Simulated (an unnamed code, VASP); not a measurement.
W: VASP beside the unnamed code

INCAR

```
ALGO     = Normal         # electronic algorithm
EDIFF    = 1E-7           # SCF threshold, eV
ENCUT    = 520            # plane-wave cutoff, eV
GGA      = CA             # functional
ISIF     = 2              # what is computed and relaxed
ISMEAR   = -1             # smearing method
LASPH    = True           # aspherical terms in the spheres
LCHARG   = False          # write CHGCAR
LREAL    = False          # projectors in reciprocal space
LWAVE    = False          # write WAVECAR
NBANDS   = 13             # bands
NELM     = 80             # most SCF steps
PREC     = Accurate       # precision mode
SIGMA    = 0.1            # smearing width, eV
```

Contents of KPOINTS:

```
k-points
0
Gamma
  14 14 14
```

File POSCAR:

```
W
1.0
    2.6601078497      0.0000000000      0.0000000000
    0.0000000000      2.6601078497      0.0000000000
    0.0000000000      0.0000000000      2.6601078497
W
1
Direct
    0.0000000000      0.0000000000      0.0000000000
```

Input for the unnamed code:

```yaml
crystal:
  lattice:
    - [2.6601078497, 0.0, 0.0]
    - [0.0, 2.6601078497, 0.0]
    - [0.0, 0.0, 2.6601078497]
  atoms:
    - { symbol: W, position: [0.0, 0.0, 0.0] }
hamiltonian:
  xc: lda
  pseudopotentials:
    kind: paw
    paw:
      W: "pseudopotentials/W.paw"
basis:
  ecutwfc: 420
  fft_grid_basis: typed
kpoints:
  mp_grid: { grid: [14, 14, 14], shift: [0, 0, 0] }
magnetization:
  spin_polarized: false
scf:
  occupations: { method: fermi_dirac, width: 0.1 }
  lower_state_search: "off"
output:
  stress: true
```

Alike in both runs: task single point; functional LDA; k mesh 14 × 14 × 14; occupations fermi-dirac, width 0.1 eV; no spin polarisation.

```csv
,VASP,unnamed code
version,VASP 6.6.1,unnamed code
potentials or method,"VASP PAW LDA potentials, release 64 (W_sv), cutoff 520 eV","plane waves (420 eV) with PAW, scalar-relativistic"
valence electrons in the cell,14,14
```

```tsv
	VASP	unnamed code	unnamed code less VASP
pressure (GPa)	-14.7	-15.8	-1.12
```

LDA's correlation is that of Perdew and Zunger in VASP and of Perdew and Wang (1992) in the unnamed code.

Neither program's run includes spin-orbit coupling.

Run times:

- unnamed code: 0.65 s of wall time on 2 threads of an Intel Xeon Platinum 8559C (Emerald Rapids).

Each run was timed once on a host shared with other jobs, which can slow it. A run may also have computed things that aren't shown. The unnamed code was a development build. These times show the scale of the cost.
